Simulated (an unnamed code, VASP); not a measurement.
## Nb2SnTe3 in VASP and in the unnamed code

```
Nb Sn Te
1.0
     2.77928   -5.45396    0.00000
     2.77928    5.45396    0.00000
     0.00000    0.00000    5.09561
Nb Sn Te
2 1 3
Direct
  0.00000 0.50000 0.50000
  0.50000 0.00000 0.50000
  0.50000 0.50000 0.00000
  0.17726 0.82274 0.00000
  0.82274 0.17726 0.00000
  0.00000 0.00000 0.50000
```

Change from the starting cell: species swapped into the CeGa2Cu3 type (Cmmm, No. 65).

Alike in both runs: functional PBE; k mesh 4 × 4 × 4; occupations gaussian, width 0.1 eV; no spin polarisation.

The unnamed code relaxed the structure, and its values are those at the end. VASP's run is a single point on that final structure, the one shown.

```csv
,VASP,unnamed code
version,VASP 6.6.1,unnamed code
potentials or method,"VASP PAW PBE potentials, release 64 (Nb_sv, Sn_d, Te)","scalar-relativistic, plane waves, PAW"
plane-wave cutoff (eV),520,420
valence electrons in the cell,58,88
```

VASP gave:

| Property | Result |
| --- | --- |
| gap on the k mesh at the Fermi level (eV) | none |
| pressure (GPa) | 0.0 |
| rms of the force components (eV/Å) | 0.003 |

Problem. What did the unnamed code give for the same quantities?

Solution. gap on the k mesh at the Fermi level (eV): none; pressure (GPa): 0.1; rms of the force components (eV/Å): 0.003.

A gap of «none» marks a metal or a gap that the smearing closes. VASP's potentials hold 58 valence electrons a cell and the unnamed code's 88, so a difference there can come from the potentials and not from the codes.

Neither program's run includes spin-orbit coupling.

Cost of the runs:

- unnamed code: 87 s of wall time on 1 thread of an Arm Neoverse V1, started by `dft run input.yaml --threads 1 --pin off --max-ram 2560MiB --backend cpu --events-out ev --progress --plain --runs-dir out`.

Each time is that of a single run on a shared host, so it is rough. The unnamed code's time covers its whole relaxation, of 7 steps. The unnamed code was a development build.
